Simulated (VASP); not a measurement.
# BRu4: relaxation of cell and atoms with PBE

The system is BRu4.

```
CELL_PARAMETERS angstrom
4.01604 0.00000 0.00000
0.00000 4.01604 0.00000
0.00000 0.00000 4.01604
ATOMIC_POSITIONS crystal
B 0.50000 0.50000 0.50000
Ru 0.00000 0.00000 0.00000
Ru 0.00000 0.50000 0.50000
Ru 0.50000 0.00000 0.50000
Ru 0.50000 0.50000 0.00000
```

The cell was generated, and may not be a known phase.

```json
{
  "Program": "VASP 6.6.1",
  "Task": "relaxation of cell and atoms",
  "Functional": "PBE",
  "Potentials or basis": "VASP PAW PBE potentials, release 64 (B, Ru_pv)",
  "Cutoff": "500 eV",
  "k mesh": "4 × 4 × 4",
  "Occupations": "gaussian, width 0.2 eV",
  "Spin": "no spin polarisation",
  "Dipole correction": "no",
  "Further INCAR settings": "ALGO = Normal; EDIFF = 1e-07; IBRION = 2; EDIFFG = -0.08; NSW = 36; ISIF = 3"
}
```

```json
{
 "Relaxed volume": "13.05 Å³/atom",
 "Relaxed cell": "a = 4.026 Å, b = 4.026 Å, c = 4.026 Å, α = 90.00°, β = 90.00°, γ = 90.00°",
 "Space group after relaxing (to 0.1 Å)": "Pm-3m (No. 221)",
 "Energy gained by relaxing": "0.6 meV/atom",
 "Ionic steps": "3",
 "Pressure after relaxing": "0.0 GPa",
 "Band gap on the k mesh": "zero (an odd number of electrons rules out a gap without spin polarisation)"
}
```

Step by step:
```csv
step,energy change (eV),largest force (eV/Å),pressure (GPa),volume (Å³)
1,0.0000,0.0000,2.00,64.77
2,0.0104,0.0000,-4.03,66.30
3,-0.0029,0.0000,0.00,65.26
```

Final structure:
```
B Ru
1.0
     4.02598    0.00000    0.00000
     0.00000    4.02598    0.00000
     0.00000    0.00000    4.02598
B Ru
1 4
Direct
  0.50000 0.50000 0.50000
  0.00000 0.00000 0.00000
  0.00000 0.50000 0.50000
  0.50000 0.00000 0.50000
  0.50000 0.50000 0.00000
```

Levels at points of the mesh, in eV from the Fermi level:
```tsv
k point	band 26	band 27	band 28	band 29	band 30	band 31	band 32	band 33
(0.00, 0.00, 0.00)	-0.97	-0.97	0.55	0.55	0.88	1.00	1.00	1.00
(0.50, 0.00, 0.00)	-1.27	-1.14	-1.14	-1.10	-0.91	-0.48	0.23	1.00
(0.50, 0.50, 0.00)	-2.43	-1.35	-1.15	-0.98	-0.73	-0.73	-0.58	1.93
(0.50, 0.50, 0.50)	0.41	0.41	0.41	0.43	0.43	0.43	0.72	0.72
```

Run time: 68 s on 1 thread of Intel(R) Xeon(R) Processor (Emerald Rapids), with other jobs on the host, peak memory 0.17 GiB.

Caveat: the k points lie up to 0.39 Å⁻¹ apart in the final cell, too coarse for converged energies and pressures of a metal.
